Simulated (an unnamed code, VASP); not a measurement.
One calculation of Si, two programs

```
Si
1.0
     0.00000    2.74728    2.74728
     2.74728    0.00000    2.74728
     2.74728    2.74728    0.00000
Si
2
Cartesian
  4.1209 4.1209 4.1209
  2.7473 2.7473 2.7473
```

Alike in both runs: task single point; functional HSE06; k mesh 6 × 6 × 6; occupations gaussian, width 0.02 eV; no spin polarisation.

|  | VASP | unnamed code |
| --- | --- | --- |
| version | VASP 6.6.1 | unnamed code |
| potentials or method | VASP PAW PBE potentials, release 64 (Si) | scalar-relativistic, plane waves, PAW |
| plane-wave cutoff (eV) | 520 | 420 |
| valence electrons in the cell | 8 | 8 |

The unnamed code gave:

| Property | Result |
| --- | --- |
| gap on the k mesh at the Fermi level (eV) | 1.35 |
| least direct gap on the mesh (eV) | 3.30 |
| pressure (GPa) | -2.7 |

**Question.** Which values does VASP return?

**Answer.** gap on the k mesh at the Fermi level (eV): 1.36; least direct gap on the mesh (eV): 3.31; pressure (GPa): -3.1.

With one functional, cell and mesh, what is left measures potentials, basis and numerics. The unnamed code's warnings: stress exchange threshold loose, stress scf threshold loose.

Run times:

|  | VASP | unnamed code |
| --- | --- | --- |
| wall time | not given | 4.5 s |
| run on | 1 core | 4 threads |
| processor | Intel Xeon 6975P-C (Granite Rapids) | Arm Neoverse V2 |
| launch command | `mpirun -np 1 vasp_std > vasp.out` | `dft run input.yaml --threads 4 --pin off --max-ram 10240MiB --backend cpu --events-out ev --progress --plain --runs-dir out` |

Each run was timed once on a shared host, so it is rough. A run may also have computed things that aren't shown. The unnamed code was a development build. These times show the scale of the cost.
